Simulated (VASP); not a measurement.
# Pb (Fm-3m) in VASP: further runs

Pb is run at these levels: PBE; tasks: single point.

Everything below comes from runs of VASP 6.6.1. Logs are shortened: lines on timing, memory, paths and dates and some standing lists are left out, and cuts for length are marked.

## 1. The cell of the first run

The structure is cubic, space group Fm-3m (No. 225). The conventional cell has a = 5.041 Å, b = 5.041 Å, c = 5.041 Å, α = 90.00°, β = 90.00°, γ = 90.00°. Within 4.7 Å of Pb (site symmetry m-3m) lie 12 Pb at 3.56 Å.

## 2. Single point, PBE

File INCAR:

```
PREC = Accurate
ENCUT = 500
EDIFF = 1E-6
ISMEAR = -1
SIGMA = 0.15
LREAL = F
LASPH = T
NELM = 120
ALGO = Normal
ISIF = 2
LWAVE = F
LCHARG = F
GGA = PE
NBANDS = 13
GGA_COMPAT = F
```

File KPOINTS:

```
Automatic mesh
0
Gamma
  16 16 16
```

File POSCAR:

```
Pb
1.0
    0.0000000000      2.5205630120      2.5205630120
    2.5205630120      0.0000000000      2.5205630120
    2.5205630120      2.5205630120      0.0000000000
Pb
1
Direct
    0.0000000000      0.0000000000      0.0000000000
```

Potentials or basis: VASP PAW PBE potentials, release 64 (Pb_d).

Command:

```sh
cat potpaw_PBE.64/Pb_d/POTCAR > POTCAR
mpirun -np 1 vasp_std > vasp.out
```

OUTCAR:

```text
PREC = Accurate
   ENCUT = 500
   EDIFF = 1E-6
   ISMEAR = -1
   LREAL = F
   LASPH = T
   NELM = 120
   ISIF = 2
   GGA = PE

 ion  position               nearest neighbor table
   1  0.000  0.000  0.000-

  LATTYP: Found a face centered cubic cell.
 ALAT       =     5.0411260240

  Lattice vectors:

 A1 = (   0.0000000000,   2.5205630120,   2.5205630120)
 A2 = (   2.5205630120,   0.0000000000,   2.5205630120)
 A3 = (   2.5205630120,   2.5205630120,   0.0000000000)

Analysis of symmetry for initial positions (statically):
=====================================================================
 Subroutine PRICEL returns:
 Original cell was already a primitive cell.

 Routine SETGRP: Setting up the symmetry group for a
 face centered cubic supercell.

 Subroutine GETGRP returns: Found 48 space group operations
 (whereof 48 operations were pure point group operations)
 out of a pool of 48 trial point group operations.

The static configuration has the point symmetry O_h .

Analysis of symmetry for dynamics (positions and initial velocities):
=====================================================================
 Subroutine PRICEL returns:
 Original cell was already a primitive cell.

 Routine SETGRP: Setting up the symmetry group for a
 face centered cubic supercell.

 Subroutine GETGRP returns: Found 48 space group operations
 (whereof 48 operations were pure point group operations)
 out of a pool of 48 trial point group operations.

The dynamic configuration has the point symmetry O_h .

 Subroutine INISYM returns: Found 48 space group operations
 (whereof 48 operations are pure point group operations),
 and found     1 'primitive' translations

----------------------------------------------------------------------------------------

                                     Primitive cell

  volume of cell :      32.0275

  direct lattice vectors                    reciprocal lattice vectors
     0.000000000  2.520563012  2.520563012    -0.198368379  0.198368379  0.198368379
     2.520563012  0.000000000  2.520563012     0.198368379 -0.198368379  0.198368379
     2.520563012  2.520563012  0.000000000     0.198368379  0.198368379 -0.198368379

  length of vectors
     3.564614396  3.564614396  3.564614396     0.343584112  0.343584112  0.343584112

  position of ions in fractional coordinates (direct lattice)
     0.000000000  0.000000000  0.000000000

  ion indices of the primitive-cell ions
   primitive index   ion index
                 1           1

----------------------------------------------------------------------------------------

 KPOINTS: Automatic mesh

Automatic generation of k-mesh.
 Grid dimensions read from file:
 generate k-points for:   16   16   16

 Generating k-lattice:

  Cartesian coordinates                     Fractional coordinates (reciprocal lattice)
    -0.012398024  0.012398024  0.012398024     0.062500000  0.000000000  0.000000000
     0.012398024 -0.012398024  0.012398024     0.000000000  0.062500000  0.000000000
     0.012398024  0.012398024 -0.012398024     0.000000000  0.000000000  0.062500000

  Length of vectors
     0.021474007  0.021474007  0.021474007

  Shift w.r.t. Gamma in fractional coordinates (k-lattice)
     0.000000000  0.000000000  0.000000000

 Subroutine IBZKPT returns following result:
 ===========================================

 Found    145 irreducible k-points:

 Following reciprocal coordinates:
            Coordinates               Weight
  0.000000  0.000000  0.000000      1.000000
  0.062500  0.000000  0.000000      8.000000
  0.125000  0.000000  0.000000      8.000000
  0.187500  0.000000  0.000000      8.000000
  0.250000  0.000000  0.000000      8.000000
  0.312500  0.000000  0.000000      8.000000
[... 16 lines left out ...]
 -0.125000  0.062500  0.000000     24.000000
 -0.062500  0.062500  0.000000     12.000000
 [... further k-points ...]
   k-points           NKPTS =    145   k-points in BZ     NKDIM =    145   number of bands    NBANDS=     13
   number of dos      NEDOS =    301   number of ions     NIONS =      1
   total plane-waves  NPLWV =  21952
   dimension x,y,z NGX =    28 NGY =   28 NGZ =   28
   dimension x,y,z NGXF=    56 NGYF=   56 NGZF=   56
   ions per type =               1
   NGX,Y,Z   is equivalent  to a cutoff of  13.06, 13.06, 13.06 a.u.
   NGXF,Y,Z  is equivalent  to a cutoff of  26.12, 26.12, 26.12 a.u.
 SYSTEM =  unknown system
   PREC   = accura    normal or accurate (medium, high low for compatibility)
   ISTART =      0    job   : 0-new  1-cont  2-samecut
   ICHARG =      2    charge: 1-file 2-atom 10-const
   ISPIN  =      1    spin polarized calculation?
   LNONCOLLINEAR =      F non collinear calculations
   LSORBIT =      F    spin-orbit coupling
   LASPH  =      T    aspherical Exc in radial PAW
   ENCUT  =  500.0 eV  36.75 Ry    6.06 a.u.   6.50  6.50  6.50*2*pi/ulx,y,z
   NELM   =    120;   NELMIN=  2; NELMDL= -5     # of ELM steps
   EDIFF  = 0.1E-05   stopping-criterion for ELM
   LREAL  =      F    real-space projection
   EDIFFG = 0.1E-04   stopping-criterion for IOM
   NSW    =      0    number of steps for IOM
   IBRION =     -1    ionic relax: 0-MD 1-quasi-New 2-CG
   NFREE  =      0    steps in history (QN), initial steepest desc. (CG)
   ISIF   =      2    stress and relaxation
   ISYM   =      2    0-nonsym 1-usesym 2-fastsym
   POTIM  = 0.5000    time-step for ionic-motion
   TEBEG  =    0.0;   TEEND  =   0.0 temperature during run
   PSTRESS=    0.0 pullay stress
   NELECT =      14.0000    total number of electrons
   NUPDOWN=      -1.0000    fix difference up-down
   EMIN   =  10.00;   EMAX   =-10.00  energy-range for DOS
   EFERMI =   0.00;   METHOD = LEGACY
   ISMEAR =    -1;   SIGMA  =   0.15  broadening in eV -4-tet -1-fermi 0-gaus
   EFERMI_NEDOS =   21; number of points for ismear=-14 and -15
   IALGO  =     38    algorithm
   IMIX   =      4    mixing-type and parameters
     AMIX     =   0.40;   BMIX     =  1.00
     AMIX_MAG =   1.60;   BMIX_MAG =  1.00
  volume/ion in A,a.u.               =      32.03       216.13
  Fermi-wavevector in a.u.,A,eV,Ry     =   1.242443  2.347878 21.002846  1.543666
  Thomas-Fermi vector in A             =   2.376798
   LORBIT       =      0    0 simple, 1 ext, 2 COOP (PROOUT), +10 PAW based schemes
   GGA     = PE    functional components
   LHFCALC =     F    Hartree Fock is set to
   AEXX    =    0.0000 exact exchange contribution
   IVDW    =     0    specifies the selected vdW correction
   LEPSILON=     F    determine dielectric tensor
   LRPA    =     F    only Hartree local field effects (RPA)
 non-spin polarized calculation
  energy-cutoff  :      500.00
  volume of cell :       32.03
 maximum number of plane-waves:       869
 NGX is ok and might be reduce to    28

 number of electron      14.0000003 magnetization

 Free energy of the ion-electron system (eV)
  ---------------------------------------------------
  ext. energy  EPLUGINS =         0.00000000
  ---------------------------------------------------
  free energy    TOTEN  =        -3.58393024 eV

  energy without entropy =       -3.54468050  energy(sigma->0) =       -3.56430537

 E-fermi :   6.7128     XC(G=0):  -9.9252

 val. band max:        6.7104406511   @ k =  -0.4375   0.3750   0.0625
 cond. band min:       6.7134540008   @ k =  -0.3125   0.2500   0.0000
 fundamental gap:      0.0030133496
 Fermi energy:         6.7128481879

 k-point     1 :       0.0000    0.0000    0.0000
  band No.  band energies     occupation
      1     -10.3535      2.00000
      2     -10.3535      2.00000
      3     -10.3535      2.00000
      4     -10.2357      2.00000
      5     -10.2357      2.00000
      6      -4.7110      2.00000
      7      13.6767      0.00000
      8      13.6767      0.00000
      9      13.6767      0.00000
     10      16.4082      0.00000
     11      17.3333      0.00000
     12      18.7748      0.00000
     13      18.7748      0.00000

 k-point     2 :       0.0625    0.0000    0.0000
  band No.  band energies     occupation
      1     -10.3534      2.00000
      2     -10.3486      2.00000
      3     -10.3486      2.00000
      4     -10.2360      2.00000
      5     -10.2360      2.00000
      6      -4.6401      2.00000
      7      12.7683      0.00000
      8      13.5870      0.00000
      9      13.5870      0.00000
     10      16.1773      0.00000
     11      17.8095      0.00000
     12      18.9351      0.00000
     13      18.9351      0.00000

 k-point     3 :       0.1250    0.0000    0.0000
  band No.  band energies     occupation
      1     -10.3536      2.00000
      2     -10.3366      2.00000
      3     -10.3366      2.00000
      4     -10.2349      2.00000
      5     -10.2349      2.00000
      6      -4.4274      2.00000
      7      11.0172      0.00000
      8      13.3508      0.00000
      9      13.3508      0.00000
     10      15.8505      0.00000
     11      18.6204      0.00000
     12      19.3407      0.00000
     13      19.3407      0.00000
[... 305 lines left out ...]
 k-point    23 :      -0.1250    0.0625    0.0000
  band No.  band energies     occupation
      1     -10.3562      2.00000
      2     -10.3294      2.00000
      3     -10.3250      2.00000
      4     -10.2444      2.00000
      5     -10.2226      2.00000
      6      -4.2623      2.00000
      7      10.3478      0.00000
      8      12.1978      0.00000
      9      13.6651      0.00000
     10      16.0951      0.00000
     11      18.4740      0.00000
     12      18.7731      0.00000
     13      19.0286      0.00000

 k-point    24 :      -0.0625    0.0625    0.0000
  band No.  band energies     occupation
      1     -10.3554      2.00000
      2     -10.3427      2.00000
      3     -10.3373      2.00000
      4     -10.2412      2.00000
      5     -10.2311      2.00000
      6      -4.5219      2.00000
      7      11.9471      0.00000
      8      12.8076      0.00000
      9      13.7376      0.00000
     10      16.1231      0.00000
     11      18.0426      0.00000
     12      18.8655      0.00000
     13      19.6496      0.00000

 [... further k-points ...]

------------------------ aborting loop because EDIFF is reached ----------------------------------------

  FORCE on cell =-STRESS in cart. coord.  units (eV):
  Direction    XX          YY          ZZ          XY          YZ          ZX
  --------------------------------------------------------------------------------------
  -------------------------------------------------------------------------------------
  Total       -0.0103875     -0.0103875     -0.0103875     -0.0000000     -0.0000000      0.0000000
  in kB       -0.5196367     -0.5196367     -0.5196367     -0.0000000     -0.0000000      0.0000000
  external PRESSURE =      -0.5196367 kB  Pullay stress =       0.0000000 kB

 VOLUME and BASIS-vectors are now :
 -----------------------------------------------------------------------------
  energy-cutoff  :      500.00
  volume of cell :       32.03
      direct lattice vectors                 reciprocal lattice vectors
     0.000000000  2.520563012  2.520563012    -0.198368379  0.198368379  0.198368379
     2.520563012  0.000000000  2.520563012     0.198368379 -0.198368379  0.198368379
     2.520563012  2.520563012  0.000000000     0.198368379  0.198368379 -0.198368379

 POSITION                                       TOTAL-FORCE (eV/Angst)
 -----------------------------------------------------------------------------------
      0.00000      0.00000      0.00000         0.000000      0.000000      0.000000
 -----------------------------------------------------------------------------------
    total drift:                               -0.000000     -0.000000     -0.000000

  FREE ENERGIE OF THE ION-ELECTRON SYSTEM (eV)
  ---------------------------------------------------
  free  energy   TOTEN  =        -3.5839302390 eV

  energy  without entropy=       -3.5446804986  energy(sigma->0) =       -3.56430537
```

Run time: 46 s. Hardware: 1 thread of Intel Xeon 8481C, shared host; peak memory 0.19 GiB.

What came out:

```
Free energy            : -3.5839 eV
Pressure               : -0.1 GPa
Band gap on the k mesh : zero (bands 7 and 8 overlap by 8.56 eV)
```

Caveat: spin-orbit coupling is left out, which moves the levels of the heavy elements.

## 3. Single point, PBE (31.07 Å³/atom)

This run uses another cell than the first one, of 31.07 Å³/atom.

File INCAR:

```
PREC = Accurate ; ENCUT = 500
EDIFF = 1E-6 ; ISMEAR = 0
SIGMA = 0.1 ; LREAL = F
LASPH = T ; NELM = 120
ALGO = Normal ; ISIF = 2
LWAVE = F ; LCHARG = F
GGA = PE ; NBANDS = 13
GGA_COMPAT = F
```

File KPOINTS:

```
Automatic mesh
0
Gamma
  14 14 14
```

File POSCAR:

```
Pb
1.0
    0.0000000000      2.4951010387      2.4951010387
    2.4951010387      0.0000000000      2.4951010387
    2.4951010387      2.4951010387      0.0000000000
Pb
1
Direct
    0.0000000000      0.0000000000      0.0000000000
```

Potentials or basis: VASP PAW PBE potentials, release 64 (Pb_d).

Command:

```sh
cat potpaw_PBE.64/Pb_d/POTCAR > POTCAR
mpirun -np 1 vasp_std > vasp.out
```

OUTCAR:

```text
PREC = Accurate
   ENCUT = 500
   EDIFF = 1E-6
   ISMEAR = 0
   LREAL = F
   LASPH = T
   NELM = 120
   ISIF = 2
   GGA = PE

 ion  position               nearest neighbor table
   1  0.000  0.000  0.000-

  LATTYP: Found a face centered cubic cell.
 ALAT       =     4.9902020774

  Lattice vectors:

 A1 = (   0.0000000000,   2.4951010387,   2.4951010387)
 A2 = (   2.4951010387,   0.0000000000,   2.4951010387)
 A3 = (   2.4951010387,   2.4951010387,   0.0000000000)
[... 562 lines left out ...]
     12      20.5186      0.00000
     13      21.2780      0.00000

 [... further k-points ...]

------------------------ aborting loop because EDIFF is reached ----------------------------------------

  FORCE on cell =-STRESS in cart. coord.  units (eV):
  Direction    XX          YY          ZZ          XY          YZ          ZX
  --------------------------------------------------------------------------------------
  -------------------------------------------------------------------------------------
  Total        0.2385515      0.2385515      0.2385515     -0.0000000     -0.0000000      0.0000000
  in kB       12.3026418     12.3026418     12.3026418     -0.0000000     -0.0000000      0.0000000
  external PRESSURE =      12.3026418 kB  Pullay stress =       0.0000000 kB

 VOLUME and BASIS-vectors are now :
 -----------------------------------------------------------------------------
  energy-cutoff  :      500.00
  volume of cell :       31.07
      direct lattice vectors                 reciprocal lattice vectors
     0.000000000  2.495101039  2.495101039    -0.200392686  0.200392686  0.200392686
     2.495101039  0.000000000  2.495101039     0.200392686 -0.200392686  0.200392686
     2.495101039  2.495101039  0.000000000     0.200392686  0.200392686 -0.200392686

 POSITION                                       TOTAL-FORCE (eV/Angst)
 -----------------------------------------------------------------------------------
      0.00000      0.00000      0.00000         0.000000      0.000000      0.000000
 -----------------------------------------------------------------------------------
    total drift:                               -0.000000     -0.000000     -0.000000

  FREE ENERGIE OF THE ION-ELECTRON SYSTEM (eV)
  ---------------------------------------------------
  free  energy   TOTEN  =        -3.5650867052 eV

  energy  without entropy=       -3.5628420382  energy(sigma->0) =       -3.56396437
```

OSZICAR:

```text
N       E                     dE             d eps       ncg     rms          rms(c)
DAV:   1     0.105560478317E+03    0.10556E+03   -0.69834E+03  2719   0.121E+03
DAV:   2     0.171649486765E+01   -0.10384E+03   -0.10056E+03  2869   0.303E+02
DAV:   3    -0.344820922074E+01   -0.51647E+01   -0.51366E+01  3391   0.740E+01
DAV:   4    -0.357007208299E+01   -0.12186E+00   -0.12184E+00  3315   0.121E+01
DAV:   5    -0.357566982322E+01   -0.55977E-02   -0.55975E-02  3757   0.242E+00    0.504E-01
DAV:   6    -0.356708237670E+01    0.85874E-02   -0.12754E-02  3495   0.194E+00    0.253E-01
DAV:   7    -0.356511833071E+01    0.19640E-02   -0.55071E-03  3504   0.120E+00    0.884E-02
DAV:   8    -0.356509030717E+01    0.28024E-04   -0.41889E-04  3527   0.326E-01    0.102E-02
DAV:   9    -0.356508745610E+01    0.28511E-05   -0.11212E-05  3708   0.574E-02    0.484E-03
DAV:  10    -0.356508670523E+01    0.75087E-06   -0.10625E-06  2672   0.972E-03
   1 F= -.35650867E+01 E0= -.35639644E+01  d E =-.224467E-02
```

It took 26 s on 1 thread of Intel Xeon 8481C, shared host; peak memory 0.18 GiB.

Results:

| Quantity | Value |
| --- | --- |
| Free energy | -3.5651 eV |
| Pressure | 1.2 GPa |
| Band gap on the k mesh | zero (bands 7 and 8 overlap by 8.74 eV) |

Caveat: spin-orbit coupling is left out, which moves the levels of the heavy elements.

## 4. Single point, PBE (29.15 Å³/atom)

This run uses another cell than the first one, of 29.15 Å³/atom.

File INCAR:

```
SYSTEM = Pb
  ALGO = Normal
  EDIFF = 1E-6
  ENCUT = 500
  GGA = PE
  GGA_COMPAT = .False.
  ISIF = 2
  ISMEAR = 0
  LASPH = .True.
  LCHARG = .True.
  LELF = .True.
  LREAL = .False.
  LVHAR = .True.
  LWAVE = .False.
  NBANDS = 13
  NELM = 120
  PREC = Accurate
  SIGMA = 0.1
```

File KPOINTS:

```
k-points
0
Gamma
  14 14 14
  0 0 0
```

File POSCAR:

```
Pb
1.0
    0.0000000000      2.4425569009      2.4425569009
    2.4425569009      0.0000000000      2.4425569009
    2.4425569009      2.4425569009      0.0000000000
Pb
1
Direct
    0.0000000000      0.0000000000      0.0000000000
```

Command:

```sh
cat potpaw_PBE.64/Pb_d/POTCAR > POTCAR
mpirun -np 1 vasp_std > vasp.out
```

Wall time 21 s (1 thread of Intel Xeon (Emerald Rapids), shared host); peak memory 0.18 GiB.

Results (log left out):

* Free energy: -3.5304 eV
* Pressure: 4.6 GPa
* Band gap on the k mesh: zero (bands 7 and 8 overlap by 9.37 eV)

Levels at points of the mesh, in eV from the Fermi level:
| k point | band 4 | band 5 | band 6 | band 7 | band 8 | band 9 | band 10 | band 11 |
| --- | --- | --- | --- | --- | --- | --- | --- | --- |
| (0.00, 0.00, 0.00) | -17.00 | -17.00 | -12.09 | 7.68 | 7.68 | 7.68 | 9.73 | 11.79 |
| (0.50, 0.00, 0.00) | -16.85 | -16.85 | -8.22 | -4.46 | 5.74 | 5.74 | 9.20 | 9.77 |
| (0.50, 0.50, 0.00) | -16.82 | -16.82 | -6.72 | -3.49 | 2.03 | 2.03 | 5.44 | 6.72 |

Caveat: the cell stands under pressure; spin-orbit coupling is left out, which moves the levels of the heavy elements.

[end of part 1 of 2]

The gap in the log of VASP goes by the Fermi energy; the results here count the filled bands.